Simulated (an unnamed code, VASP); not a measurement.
Ti2NbB3 in VASP and in the unnamed code

File INCAR:

```
SYSTEM = Ti2NbB3
PREC = Accurate
ENCUT = 600
EDIFF = 1E-6
ISMEAR = 0
SIGMA = 0.1
LREAL = .FALSE.
LASPH = .TRUE.
NELM = 80
ALGO = Normal
ISIF = 3
LWAVE = .FALSE.
LCHARG = .FALSE.
GGA = PE
IBRION = 2
NSW = 90
EDIFFG = -0.04
```

The input KPOINTS:

```
regular mesh
0
G
  6 6 4
  0 0 0
```

The input POSCAR:

```
Ti2NbB3
1.0
    3.1556050200      0.0000000000      0.0000000000
    0.0000000000      3.1556050200      0.0000000000
    0.0000000000      0.0000000000      6.6796374700
Ti Nb B
2 1 3
Direct
    0.0000000000      0.0000000000      0.5000000000
    0.0000000000      0.0000000000      0.0000000000
    0.5000000000      0.5000000000      0.0000000000
    0.5000000000      0.5000000000      0.7114587100
    0.5000000000      0.5000000000      0.2885412900
    0.5000000000      0.5000000000      0.5000000000
```

Input for the unnamed code:

```yaml
crystal:
  lattice:
    - [3.15560502, 0.0, 0.0]
    - [0.0, 3.15560502, 0.0]
    - [0.0, 0.0, 6.67963747]
  atoms:
    - { symbol: Ti, position: [0.0, 0.0, 0.5] }
    - { symbol: Ti, position: [0.0, 0.0, 0.0] }
    - { symbol: Nb, position: [0.5, 0.5, 0.0] }
    - { symbol: B, position: [0.5, 0.5, 0.71145871] }
    - { symbol: B, position: [0.5, 0.5, 0.28854129] }
    - { symbol: B, position: [0.5, 0.5, 0.5] }
basis:
  ecutwfc: 420
kpoints:
  mp_grid: { grid: [6, 6, 4] }
hamiltonian:
  xc: pbe
scf:
  occupations: { method: gaussian, width: 0.1 }
  lower_state_search: "off"
output:
  forces: true
  stress: true
  eigenvalues: true
relax:
  adjacent_minimum: "off"
  f_tol: 0.04
  max_steps: 70
  cell: { stress_tol: 0.4 }
```

Alike in both runs: task relaxation of cell and atoms; functional PBE; k mesh 6 × 6 × 4; occupations gaussian, width 0.1 eV; no spin polarisation.

```csv
,VASP,unnamed code
version,VASP 6.6.1,unnamed code
potentials or method,"VASP PAW PBE potentials, release 64 (Ti_sv, Nb_sv, B), cutoff 600 eV","scalar-relativistic, plane waves, PAW"
valence electrons in the cell,46,46
```

The unnamed code gave:

- gap on the k mesh at the Fermi level, each at its own relaxed structure (eV): none
- relaxed volume (Å³/atom): 14.84
- relaxed cell length with the largest relative difference (Å): 3.430

Problem. Which values does VASP return?

Solution. gap on the k mesh at the Fermi level, each at its own relaxed structure (eV): none; relaxed volume (Å³/atom): 14.86; relaxed cell length with the largest relative difference (Å): 3.433.

A gap of «none» marks a metal or a gap that the smearing closes.

Noted on VASP's run: the volume moved by over 15 %.

Time and hardware:

- unnamed code: 39 s of wall time on 1 thread of an AMD EPYC 7R43 (Zen 3), started by `dft run input.yaml --threads 1 --pin off --max-ram 2560MiB --backend cpu --events-out ev --progress --plain --runs-dir out`.

Each time is that of a single run on a shared host, so it is rough. The unnamed code's time covers its whole relaxation, of 8 steps. The unnamed code was a development build.
